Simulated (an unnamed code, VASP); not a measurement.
## One calculation of Nb, two programs

Contents of INCAR:

```
PREC = Accurate ; ENCUT = 520
EDIFF = 1E-7 ; ISMEAR = -1
SIGMA = 0.1 ; LREAL = False
LASPH = True ; NELM = 100
ALGO = Normal ; ISIF = 2
LWAVE = False ; LCHARG = False
NBANDS = 12
```

File KPOINTS:

```
Automatic mesh
0
Gamma
  11 11 11
```

The input POSCAR:

```
Nb
1.0
   -1.6231103068      1.6231103068      1.6231103068
    1.6231103068     -1.6231103068      1.6231103068
    1.6231103068      1.6231103068     -1.6231103068
Nb
1
Direct
    0.0000000000      0.0000000000      0.0000000000
```

Input for the unnamed code:

```yaml
crystal:
  lattice:
    - [-1.6231103068, 1.6231103068, 1.6231103068]
    - [1.6231103068, -1.6231103068, 1.6231103068]
    - [1.6231103068, 1.6231103068, -1.6231103068]
  atoms:
    - { symbol: Nb, position: [0.0, 0.0, 0.0] }
hamiltonian:
  xc: lda
  pseudopotentials:
    kind: paw
    paw:
      Nb: "pseudopotentials/Nb.paw"
basis:
  ecutwfc: 420
  fft_grid_basis: typed
kpoints:
  mp_grid: { grid: [11, 11, 11], shift: [0, 0, 0] }
magnetization:
  spin_polarized: false
scf:
  occupations: { method: fermi_dirac, width: 0.1 }
  lower_state_search: "off"
output:
  stress: true
  write_density: true
  write_potential: true
  elf: true
  volumetric_format: npy
```

Alike in both runs: task single point; functional LDA; k mesh 11 × 11 × 11; occupations fermi-dirac, width 0.1 eV; no spin polarisation.

|  | VASP | unnamed code |
| --- | --- | --- |
| version | VASP 6.6.1 | unnamed code |
| potentials or method | VASP PAW LDA potentials, release 64 (Nb_sv), cutoff 520 eV | plane waves (420 eV) with PAW, scalar-relativistic |
| valence electrons in the cell | 13 | 13 |

```csv
,VASP,unnamed code,unnamed code less VASP
pressure (GPa),0.8,0.9,+0.16
```

LDA's correlation is that of Perdew and Zunger in VASP and of Perdew and Wang (1992) in the unnamed code.

Time and hardware:

- unnamed code: 0.51 s of wall time on 2 threads of an Arm Neoverse V2, started by `dft run input.yaml --threads 2 --pin off --max-ram 5120MiB --backend cpu --events-out ev --progress --plain --runs-dir out`.

Each time is that of a single run on a shared host, so it is rough. A time includes anything else that the run computed. The unnamed code was a development build.
